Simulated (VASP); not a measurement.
System: P, a slab with vacuum.

```
P
1.0
     3.28521    0.00000    0.00000
     0.00000    4.43269    0.00000
     0.00000    0.00000   18.00000
P
4
Direct
  0.00000 0.08249 0.55877
  0.50000 0.41752 0.55877
  0.00000 0.91752 0.44123
  0.50000 0.58249 0.44123
```

Base run:

| Item | Value |
| --- | --- |
| Program | VASP 6.6.1 |
| Functional | PBEsol |
| Potentials or basis | VASP PAW PBE potentials, release 64 (P) |
| Cutoff | 400 eV |
| k mesh | 9 × 9 × 1 |
| Occupations | fermi-dirac, width 0.05 eV |
| Spin | no spin polarisation |

Its results: band gap on the k mesh 0.71 eV; largest force 0.020 eV/Å.

Q: The run is repeated on the same cell with these changes: functional from PBEsol to r2SCAN; cutoff from 400 eV to 440 eV; further incar settings from ALGO = Normal; EDIFF = 1e-06; NBANDS = 18; NELMDL = -8 to ALGO = Normal; EDIFF = 1e-06; NBANDS = 18. What comes out?

A: Band gap on the k mesh 0.93 eV; largest force 0.331 eV/Å.

Caveats: there is no dipole correction, which matters where the two faces differ; the PAW data sets were made with another functional, which shifts forces and pressure a little.

A k mesh can miss the band edges.

Wall-clock times with 4 atoms in the input: PBEsol single point, 89 s; r2SCAN single point, 3.2 min. They ran on one MPI rank of Intel Xeon 8481C. Launch command: `mpirun -np 1 vasp_std > vasp.out`. The times give a sense of scale, and aren't a controlled comparison. The hosts were shared, so the times are rough.
